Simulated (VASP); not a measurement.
A run of VASP 6.6.1 is set up as follows.

INCAR

```
PREC = Accurate ; ENCUT = 500
EDIFF = 1E-6 ; ISMEAR = 0
SIGMA = 0.1 ; LREAL = False
LASPH = True ; NELM = 120
ALGO = Normal ; ISIF = 2
LWAVE = False ; LCHARG = False
GGA = PE ; NBANDS = 12
GGA_COMPAT = False
```

File KPOINTS:

```
regular mesh
0
Gamma
  12 12 12
```

The input POSCAR:

```
AsH3
1.0
    3.6119154756      0.0000000000      0.0000000000
    0.0000000000      3.6119154756      0.0000000000
    0.0000000000      0.0000000000      3.6119154756
H As
3 1
Direct
    0.5000000000      0.0000000000      0.0000000000
    0.0000000000      0.5000000000      0.0000000000
    0.0000000000      0.0000000000      0.5000000000
    0.0000000000      0.0000000000      0.0000000000
```

Potentials or basis: VASP PAW PBE potentials, release 64 (H, As).

Run with:

```bash
$ cat potpaw_PBE.64/H/POTCAR potpaw_PBE.64/As/POTCAR > POTCAR
$ mpirun -np 1 vasp_std > vasp.out
```

Question: Estimate the pressure.

Answer: 0.1 GPa.

Question: Estimate the band gap on the k mesh.

Answer: Zero (bands 4 and 5 overlap by 1.01 eV).

Timing: the PBE single point behind this (4 atoms in its input) took 36 s (wall time) on one MPI rank of Intel Xeon (Emerald Rapids). The host was shared with other jobs.
